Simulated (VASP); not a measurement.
Here is a VASP 6.6.1 calculation.

Contents of INCAR:

```
  PREC = Accurate
  ENCUT = 520
  EDIFF = 1E-7
  ISMEAR = -1
  SIGMA = 0.05
  LREAL = False
  LASPH = True
  NELM = 100
  ALGO = Normal
  ISIF = 2
  LWAVE = False
  LCHARG = True
  GGA = PE
  LELF = True
  LVHAR = True
  NBANDS = 16
```

The input KPOINTS:

```
Automatic mesh
0
Gamma
  17 17 10
```

The input POSCAR:

```
Co
1.0
    2.3510116202      0.0000000000      0.0000000000
   -1.1755058101      2.0360357877      0.0000000000
    0.0000000000      0.0000000000      3.7991067989
Co
2
Direct
    0.3333333333      0.6666666667      0.2500000000
    0.6666666667      0.3333333333      0.7500000000
```

Potentials or basis: VASP PAW PBE potentials, release 64 (Co).

Run with:

```bash
$ cat potpaw_PBE.64/Co/POTCAR > POTCAR
$ mpirun -np 1 vasp_std > vasp.out
```

(1) Predict the pressure.

(2) Estimate the band gap on the k mesh.

Results:

(1) 42.1 GPa.

(2) zero (bands 9 and 10 overlap by 1.83 eV).

Caveat: the cell stands under pressure; the run has no spin polarisation.

Cost: the PBE single point behind this (2 atoms in its input) needed 62 s (wall time) on one MPI rank of Intel Xeon Platinum 8488C (Sapphire Rapids). The host was shared with other jobs.
